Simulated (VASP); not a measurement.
Wanted: the native input for a VASP 6.6.1 run.

| Property | Result |
| --- | --- |
| Task | single point |
| Functional | HSE06 |
| Potentials or basis | VASP PAW PBE potentials, release 64 (Hg, Te) |
| Cutoff | 520 eV |
| k mesh | 4 × 4 × 4 |
| Occupations | fermi-dirac, width 0.05 eV |
| Spin | no spin polarisation |
| Dipole correction | no |
| Grid for exact exchange (PRECFOCK) | Normal |
| Further INCAR settings | ALGO = Normal; EDIFF = 1e-06; NBANDS = 16 |
| Share of exact exchange | 0.25 |
| Screening parameter | 0.2079 1/Å |

HgTe:

```
Hg Te
1.0
     0.00000    3.18000    3.18000
     3.18000    0.00000    3.18000
     3.18000    3.18000    0.00000
Hg Te
1 1
Direct
  0.00000 0.00000 0.00000
  0.50000 0.50000 0.50000
```

One way to write it, as run:

POSCAR

```
HgTe
1.0
    0.0000000000      3.1800000000      3.1800000000
    3.1800000000      0.0000000000      3.1800000000
    3.1800000000      3.1800000000      0.0000000000
Hg Te
1 1
Direct
    0.0000000000      0.0000000000      0.0000000000
    0.5000000000      0.5000000000      0.5000000000
```

INCAR.step1

```
SYSTEM = HgTe
PREC = Accurate ; ENCUT = 520
EDIFF = 1E-5 ; ISMEAR = -1
SIGMA = 0.05 ; LREAL = .False.
LASPH = .True. ; NELM = 60
ALGO = Normal ; ISIF = 2
LWAVE = .True. ; LCHARG = .False.
GGA = PE ; NBANDS = 16
```

INCAR.step2

```
SYSTEM = HgTe
PREC = Accurate ; ENCUT = 520
EDIFF = 1E-6 ; ISMEAR = -1
SIGMA = 0.05 ; LREAL = .False.
LASPH = .True. ; NELM = 60
ALGO = Normal ; ISIF = 2
LWAVE = .False. ; LCHARG = .False.
GGA = PE ; LHFCALC = .True.
HFSCREEN = 0.2079 ; PRECFOCK = Normal
ISTART = 1 ; NBANDS = 16
```

KPOINTS

```
Automatic mesh
0
Gamma
  4 4 4
  0 0 0
```

Potentials or basis: VASP PAW PBE potentials, release 64 (Hg, Te).

Run with:

```console
$ cat potpaw_PBE.64/Hg/POTCAR potpaw_PBE.64/Te/POTCAR > POTCAR
$ cp INCAR.step1 INCAR
$ mpirun -np 1 vasp_std > vasp.out
$ cp INCAR.step2 INCAR
$ mpirun -np 1 vasp_std > vasp.out
```

Results of the run:

```
Pressure               : -4.4 GPa
Band gap on the k mesh : zero (bands 9 and 10 overlap by 2.14 eV)
```

Caveat: the k points lie up to 0.43 Å⁻¹ apart, too coarse for converged energies and pressures of a metal; the PAW data sets were made with another functional, which shifts forces and pressure a little; spin-orbit coupling is left out, which moves the levels of the heavy elements.

It took 25 min on 1 thread of AMD EPYC 7571 (shared host), peak memory 0.29 GiB.
